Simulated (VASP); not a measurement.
# Ta (P6_3/mmc) in VASP: single point with PBE

Aim: the single point of Ta with PBE.

Program: VASP 6.6.1. These are calculated values, not measurements. Logs are shortened: lines on timing, memory, paths and dates and some standing lists are left out, and cuts for length are marked.

## (1) The cell of the first run

The structure is hexagonal, space group P6_3/mmc (No. 194). Conventional cell: a = 2.902 Å, b = 2.902 Å, c = 5.138 Å, α = 90.00°, β = 90.00°, γ = 120.00°. Within 3.8 Å of Ta (site symmetry -6m2) lie 12 Ta at 2.90 to 3.07 Å.

This isn't the form of Ta at room conditions, which is bcc.

## (2) Single point, PBE

Contents of INCAR:

```
SYSTEM = Ta
PREC = Accurate
ENCUT = 500
EDIFF = 1E-6
ISMEAR = -1
SIGMA = 0.05
LREAL = .False.
LASPH = .True.
NELM = 120
ALGO = Normal
ISIF = 2
LWAVE = .False.
LCHARG = .False.
GGA = PE
NBANDS = 18
GGA_COMPAT = .False.
```

Contents of KPOINTS:

```
Automatic mesh
0
Gamma
  16 16 9
  0 0 0
```

Contents of POSCAR:

```
Ta
1.0
    2.9021676299      0.0000000000      0.0000000000
   -1.4510838149      2.5133508935      0.0000000000
    0.0000000000      0.0000000000      5.1382404448
Ta
2
Direct
    0.3333333333      0.6666666667      0.2500000000
    0.6666666667      0.3333333333      0.7500000000
```

Potentials or basis: VASP PAW PBE potentials, release 64 (Ta_pv).

On the command line:

```bash
$ cat potpaw_PBE.64/Ta_pv/POTCAR > POTCAR
$ mpirun -np 1 vasp_std > vasp.out
```

OUTCAR:

```text
SYSTEM = Ta
   PREC = Accurate
   ENCUT = 500
   EDIFF = 1E-6
   ISMEAR = -1
   LREAL = .False.
   LASPH = .True.
   NELM = 120
   ISIF = 2
   GGA = PE

 ion  position               nearest neighbor table
   1  0.333  0.667  0.250-   2 3.07   2 3.07   2 3.07   2 3.07   2 3.07   2 3.07
   2  0.667  0.333  0.750-   1 3.07   1 3.07   1 3.07   1 3.07   1 3.07   1 3.07

  LATTYP: Found a hexagonal cell.
 ALAT       =     2.9021676299
 C/A-ratio  =     1.7704836867

  Lattice vectors:

 A1 = (   2.9021676299,   0.0000000000,   0.0000000000)
 A2 = (  -1.4510838149,   2.5133508935,   0.0000000000)
 A3 = (   0.0000000000,   0.0000000000,   5.1382404448)

Analysis of symmetry for initial positions (statically):
=====================================================================
 Subroutine PRICEL returns:
 Original cell was already a primitive cell.

 Routine SETGRP: Setting up the symmetry group for a
 hexagonal supercell.

 Subroutine GETGRP returns: Found 24 space group operations
 (whereof 12 operations were pure point group operations)
 out of a pool of 24 trial point group operations.

The static configuration has the point symmetry D_3d.
 The point group associated with its full space group is D_6h.

Analysis of symmetry for dynamics (positions and initial velocities):
=====================================================================
 Subroutine PRICEL returns:
 Original cell was already a primitive cell.

 Routine SETGRP: Setting up the symmetry group for a
 hexagonal supercell.

 Subroutine GETGRP returns: Found 24 space group operations
 (whereof 12 operations were pure point group operations)
 out of a pool of 24 trial point group operations.

The dynamic configuration has the point symmetry D_3d.
 The point group associated with its full space group is D_6h.

 Subroutine INISYM returns: Found 24 space group operations
 (whereof 12 operations are pure point group operations),
 and found     1 'primitive' translations

----------------------------------------------------------------------------------------

                                     Primitive cell

  volume of cell :      37.4792

  direct lattice vectors                    reciprocal lattice vectors
     2.902167630  0.000000000  0.000000000     0.344570034  0.198937602  0.000000000
    -1.451083815  2.513350894  0.000000000     0.000000000  0.397875204  0.000000000
     0.000000000  0.000000000  5.138240445     0.000000000  0.000000000  0.194619152

  length of vectors
[... 81 lines left out ...]
   NELM   =    120;   NELMIN=  2; NELMDL= -5     # of ELM steps
   EDIFF  = 0.1E-05   stopping-criterion for ELM
   LREAL  =      F    real-space projection
   EDIFFG = 0.1E-04   stopping-criterion for IOM
   NSW    =      0    number of steps for IOM
   IBRION =     -1    ionic relax: 0-MD 1-quasi-New 2-CG
   NFREE  =      0    steps in history (QN), initial steepest desc. (CG)
   ISIF   =      2    stress and relaxation
   ISYM   =      2    0-nonsym 1-usesym 2-fastsym
   POTIM  = 0.5000    time-step for ionic-motion
   TEBEG  =    0.0;   TEEND  =   0.0 temperature during run
   PSTRESS=    0.0 pullay stress
   NELECT =      22.0000    total number of electrons
   NUPDOWN=      -1.0000    fix difference up-down
   EMIN   =  10.00;   EMAX   =-10.00  energy-range for DOS
   EFERMI =   0.00;   METHOD = LEGACY
   ISMEAR =    -1;   SIGMA  =   0.05  broadening in eV -4-tet -1-fermi 0-gaus
   EFERMI_NEDOS =   21; number of points for ismear=-14 and -15
   IALGO  =     38    algorithm
   IMIX   =      4    mixing-type and parameters
     AMIX     =   0.40;   BMIX     =  1.00
     AMIX_MAG =   1.60;   BMIX_MAG =  1.00
  volume/ion in A,a.u.               =      18.74       126.46
  Fermi-wavevector in a.u.,A,eV,Ry     =   1.370731  2.590307 25.564050  1.878905
  Thomas-Fermi vector in A             =   2.496491
   LORBIT       =      0    0 simple, 1 ext, 2 COOP (PROOUT), +10 PAW based schemes
   GGA     = PE    functional components
   LHFCALC =     F    Hartree Fock is set to
   AEXX    =    0.0000 exact exchange contribution
   IVDW    =     0    specifies the selected vdW correction
   LEPSILON=     F    determine dielectric tensor
   LRPA    =     F    only Hartree local field effects (RPA)
 non-spin polarized calculation
  energy-cutoff  :      500.00
  volume of cell :       37.48
 maximum number of plane-waves:       964
 NGX is ok and might be reduce to    24

 number of electron      22.0000003 magnetization

 Free energy of the ion-electron system (eV)
  ---------------------------------------------------
  ext. energy  EPLUGINS =         0.00000000
  ---------------------------------------------------
  free energy    TOTEN  =       -23.07583891 eV

  energy without entropy =      -23.05439372  energy(sigma->0) =      -23.06511632

 E-fermi :   5.5889     XC(G=0): -12.4047

 val. band max:        5.5838990084   @ k =   0.3750   0.0000   0.0000
 cond. band min:       5.5927113448   @ k =   0.3750   0.1875   0.0000
 fundamental gap:      0.0088123364
 Fermi energy:         5.5889476428

 k-point     1 :       0.0000    0.0000    0.0000
  band No.  band energies     occupation
      1     -28.9646      2.00000
      2     -28.1300      2.00000
      3     -28.0357      2.00000
      4     -28.0357      2.00000
      5     -27.9500      2.00000
      6     -27.9500      2.00000
[... 481 lines left out ...]
      5     -28.2680      2.00000
      6     -28.2270      2.00000
[... 10 lines left out ...]
     17      11.9746      0.00000
     18      14.2902      0.00000

 [... further k-points ...]

------------------------ aborting loop because EDIFF is reached ----------------------------------------

  FORCE on cell =-STRESS in cart. coord.  units (eV):
  Direction    XX          YY          ZZ          XY          YZ          ZX
  --------------------------------------------------------------------------------------
  -------------------------------------------------------------------------------------
  Total        0.0108984      0.0108984      0.0141431      0.0000000      0.0000000      0.0000000
  in kB        0.4658896      0.4658896      0.6045944      0.0000000      0.0000000      0.0000000
  external PRESSURE =       0.5121245 kB  Pullay stress =       0.0000000 kB

 VOLUME and BASIS-vectors are now :
 -----------------------------------------------------------------------------
  energy-cutoff  :      500.00
  volume of cell :       37.48
      direct lattice vectors                 reciprocal lattice vectors
     2.902167630  0.000000000  0.000000000     0.344570034  0.198937602  0.000000000
    -1.451083815  2.513350894  0.000000000     0.000000000  0.397875204  0.000000000
     0.000000000  0.000000000  5.138240445     0.000000000  0.000000000  0.194619152

 POSITION                                       TOTAL-FORCE (eV/Angst)
 -----------------------------------------------------------------------------------
     -0.00000      1.67557      1.28456        -0.000000      0.000000      0.000000
      1.45108      0.83778      3.85368         0.000000     -0.000000      0.000000
 -----------------------------------------------------------------------------------
    total drift:                               -0.000000      0.000000     -0.000000

  FREE ENERGIE OF THE ION-ELECTRON SYSTEM (eV)
  ---------------------------------------------------
  free  energy   TOTEN  =       -23.0758389136 eV

  energy  without entropy=      -23.0543937237  energy(sigma->0) =      -23.06511632
```

OSZICAR:

```text
N       E                     dE             d eps       ncg     rms          rms(c)
DAV:   1     0.166163059881E+03    0.16616E+03   -0.12558E+04  5416   0.123E+03
DAV:   2    -0.198913780452E+02   -0.18605E+03   -0.18301E+03  6640   0.348E+02
DAV:   3    -0.239718209125E+02   -0.40804E+01   -0.40253E+01  6444   0.488E+01
DAV:   4    -0.240022077030E+02   -0.30387E-01   -0.30342E-01  6146   0.442E+00
DAV:   5    -0.240024374285E+02   -0.22973E-03   -0.22971E-03  6060   0.367E-01    0.177E+01
DAV:   6    -0.232990190271E+02    0.70342E+00   -0.76260E-01  6014   0.766E+00    0.858E+00
DAV:   7    -0.230785325233E+02    0.22049E+00   -0.66582E-01  6222   0.678E+00    0.510E-01
DAV:   8    -0.230758658772E+02    0.26666E-02   -0.10112E-02  5982   0.865E-01    0.141E-01
DAV:   9    -0.230758510017E+02    0.14876E-04   -0.29933E-04  6328   0.145E-01    0.547E-02
DAV:  10    -0.230758415397E+02    0.94620E-05   -0.29812E-05  6562   0.395E-02    0.636E-03
DAV:  11    -0.230758397723E+02    0.17674E-05   -0.23456E-06  4844   0.108E-02    0.422E-03
DAV:  12    -0.230758389136E+02    0.85874E-06   -0.19582E-07  2800   0.452E-03
   1 F= -.23075839E+02 E0= -.23065116E+02  d E =-.214452E-01
```

stdout:

```text
POSCAR found type information on POSCAR Ta
 POSCAR found :  1 types and       2 ions
 scaLAPACK will be used
 LDA part: xc-table for (Slater+PW92), standard interpolation
 POSCAR, INCAR and KPOINTS ok, starting setup
 FFT: planning ... GRIDC
 FFT: planning ... GRID_SOFT
 FFT: planning ... GRID
 WAVECAR not read
 entering main loop
```

It took 82 s on 1 thread of Intel Xeon 8481C, shared host; peak memory 0.21 GiB.

What came out:

```
Free energy            : -23.0758 eV
Pressure               : 0.1 GPa
Band gap on the k mesh : zero (bands 11 and 12 overlap by 1.83 eV)
```

Levels at points of the mesh, in eV from the Fermi level:
```
           k point  band 9  band 10  band 11  band 12  band 13  band 14
(0.00, 0.00, 0.00)   -0.49    -0.06     0.60     0.60     1.18     1.18
(0.50, 0.00, 0.00)   -3.32    -0.48    -0.32     0.54     0.83     5.59
```

Caveat: spin-orbit coupling is left out, which moves the levels of the heavy elements.
